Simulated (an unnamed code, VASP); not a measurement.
## MnInCu in VASP and in the unnamed code

```xyz
3
Lattice="3.6725 0.0000 0.0000 0.0000 3.6725 0.0000 0.0000 0.0000 4.9146" Properties=species:S:1:pos:R:3 pbc="T T T"
Mn    1.8363    1.8363    2.4573
In    0.0000    0.0000    0.0000
Cu    1.8363    1.8363    0.0000
```

Alike in both runs: functional PBE; k mesh 12 × 12 × 10; occupations gaussian, width 0.1 eV; collinear spin.

The unnamed code relaxed the structure, and its values are those at the end. VASP's run is a single point on that final structure, the one shown.

|  | VASP | unnamed code |
| --- | --- | --- |
| version | VASP 6.6.1 | unnamed code |
| potentials or method | VASP PAW PBE potentials, release 64 (Mn_pv, In_d, Cu) | scalar-relativistic, plane waves, PAW |
| plane-wave cutoff (eV) | 520 | 420 |
| valence electrons in the cell | 37 | 47 |

VASP gave:

- gap on the k mesh at the Fermi level (eV): none
- pressure (GPa): 0.1
- net moment per atom (μB): 1.48
- size of the moment on the site where the two differ most (μB): 4.17

Problem. Which values does the unnamed code return?

Solution. gap on the k mesh at the Fermi level (eV): none; pressure (GPa): 0.0; net moment per atom (μB): 1.49; size of the moment on the site where the two differ most (μB): 4.03.

Site moments also hang on the region over which each program counts them. A gap of «none» marks a metal or a gap that the smearing closes. With one functional, cell and mesh, what is left measures potentials, basis and numerics. VASP's potentials hold 37 valence electrons a cell and the unnamed code's 47, so a difference there can come from the potentials and not from the codes.

Cost of the runs:

|  | VASP | unnamed code |
| --- | --- | --- |
| wall time | not given | 196 s |
| run on | 1 core | 1 thread |
| processor | virtual AMD Turin | Arm Neoverse V1 |
| launch command | `mpirun -np 1 vasp_std > vasp.out` | `dft run input.yaml --threads 1 --pin off --max-ram 2560MiB --backend cpu --events-out ev --progress --plain --runs-dir out` |

Each run was timed once on a shared host, so it is rough. The unnamed code's time covers its whole relaxation, of 4 steps. The unnamed code was a development build.
